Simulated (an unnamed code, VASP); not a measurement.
**Au: VASP beside the unnamed code**

The input INCAR:

```
PREC     = Accurate       # precision mode
ENCUT    = 520            # plane-wave cutoff, eV
EDIFF    = 1E-7           # SCF threshold, eV
ISMEAR   = 0              # smearing method
SIGMA    = 0.15           # smearing width, eV
LREAL    = False          # projectors in reciprocal space
LASPH    = True           # aspherical terms in the spheres
NELM     = 60             # most SCF steps
ALGO     = Fast           # electronic algorithm
ISIF     = 2              # what is computed and relaxed
LWAVE    = False          # write WAVECAR
LCHARG   = False          # write CHGCAR
GGA      = PS             # functional
NBANDS   = 54             # bands
```

KPOINTS

```
regular mesh
0
Gamma
  10 10 10
```

Contents of POSCAR:

```
Au
1.0
   -4.0910000000     -4.0910000000      0.0000000000
   -4.0910000000      0.0000000000     -4.0910000000
    0.0000000000     -4.0910000000     -4.0910000000
Au
8
Direct
    0.4740733275      0.5000000000      0.5000000000
    0.0000000000      0.5000000000      0.5000000000
    0.5000000000      0.0000000000      0.5000000000
    0.0000000000      0.0000000000      0.5000000000
    0.5000000000      0.5000000000      0.0000000000
    0.0000000000      0.5000000000      0.0000000000
    0.5000000000      0.0000000000      0.0000000000
    0.0000000000      0.0000000000      0.0000000000
```

Input for the unnamed code:

```yaml
crystal:
  lattice:
    - [-4.091, -4.091, 0.0]
    - [-4.091, 0.0, -4.091]
    - [0.0, -4.091, -4.091]
  atoms:
    - { symbol: Au, position: [0.4740733275, 0.5, 0.5] }
    - { symbol: Au, position: [0.0, 0.5, 0.5] }
    - { symbol: Au, position: [0.5, 0.0, 0.5] }
    - { symbol: Au, position: [0.0, 0.0, 0.5] }
    - { symbol: Au, position: [0.5, 0.5, 0.0] }
    - { symbol: Au, position: [0.0, 0.5, 0.0] }
    - { symbol: Au, position: [0.5, 0.0, 0.0] }
    - { symbol: Au, position: [0.0, 0.0, 0.0] }
basis:
  ecutwfc: 420
kpoints:
  mp_grid: { grid: [10, 10, 10] }
hamiltonian:
  xc: pbesol
scf:
  occupations: { method: gaussian, width: 0.15 }
output:
  forces: true
  stress: true
  eigenvalues: true
```

Alike in both runs: task single point; functional PBEsol; k mesh 10 × 10 × 10; occupations gaussian, width 0.15 eV; no spin polarisation.

```csv
,VASP,unnamed code
version,VASP 6.6.1,unnamed code
potentials or method,"VASP PAW PBE potentials, release 64 (Au)","scalar-relativistic, plane waves, PAW"
plane-wave cutoff (eV),520,420
valence electrons in the cell,88,152
```

|  | VASP | unnamed code | unnamed code less VASP |
| --- | --- | --- | --- |
| gap on the k mesh at the Fermi level (eV) | none | none | - |
| pressure (GPa) | -0.8 | -0.5 | +0.29 |
| traceless stress, the component that is largest in VASP (GPa) | 0.22 | 0.22 | -0.001 |
| rms of the force components (eV/Å) | 0.291 | 0.293 | +0.0015 |

VASP's potentials were made for PBE, not for PBEsol. Atom by atom the forces differ by 0.002 eV/Å (rms over components). A gap of «none» marks a metal or a gap that the smearing closes. VASP's potentials hold 88 valence electrons a cell and the unnamed code's 152, so a difference there can come from the potentials and not from the codes.

Spin-orbit coupling is off throughout.

Time and hardware:

|  | VASP | unnamed code |
| --- | --- | --- |
| wall time | not given | 78 s |
| run on | 1 core | 2 threads |
| processor | Intel Xeon 6975P-C (Granite Rapids) | Arm Neoverse V2 |
| launch command | `mpirun -np 1 vasp_std > vasp.out` | `dft run input.yaml --threads 2 --pin off --max-ram 5120MiB --backend cpu --events-out ev --progress --plain --runs-dir out` |

Each run was timed once on a shared host, so it is rough. A time includes anything else that the run computed. The unnamed code was a development build. These times show the scale of the cost.
